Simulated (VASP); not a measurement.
Runs of VASP 6.6.1 on CsI. The structure is that of space group Pm-3m (No. 221), or close to it. The cells are those of the table. 

```csv
level,cell,gap on the mesh (eV),pressure (GPa)
revPBE+D4,"a = 4.567 Å, 2 atoms",4.10,(d)
revPBE+D4,"a = 4.597 Å, 2 atoms",4.04,0.5
RPBE+D3(BJ),"a = 4.597 Å, 2 atoms",4.10,-6.0
RPBE+D3(BJ),"a = 4.473 Å, 2 atoms",(c),-6.3
RPBE+D3(BJ),"a = 4.505 Å, 2 atoms",4.29,-6.2
PBEsol,"a = 4.567 Å, 2 atoms",3.70,-0.4
revPBE+D4,"a = 4.505 Å, 2 atoms",4.23,(b)
PBE exchange alone,"a = 4.567 Å, 2 atoms",3.97,(a)
```

Alike in all rows: task single point; potentials or basis VASP PAW PBE potentials, release 64 (Cs_sv, I); no spin polarisation; k mesh 6 × 6 × 6; cutoff (eV) 500; smearing fermi-dirac 0.05 eV.

Question: Fill in the values left out.

Answer: (a) 4.2; (b) 1.4; (c) 4.26; (d) 0.8.

Caveats: spin-orbit coupling is left out, which moves the levels of the heavy elements; the PAW data sets were made with another functional, which shifts forces and pressure a little (some runs).

A k mesh can miss the band edges, and the runs leave out spin-orbit coupling on Cs, I.

Timing: 8 timed runs behind this (inputs of 2 atoms) took 11 to 15 s of wall time each (median 12 s), on one MPI rank of Intel Xeon 6975P-C (Granite Rapids). Of these: PBEsol single point, 11 s; RPBE+D3(BJ) single point (3 runs), 11 to 15 s each. The times give a sense of scale, and aren't a controlled comparison. The hosts were shared, so the times are rough.
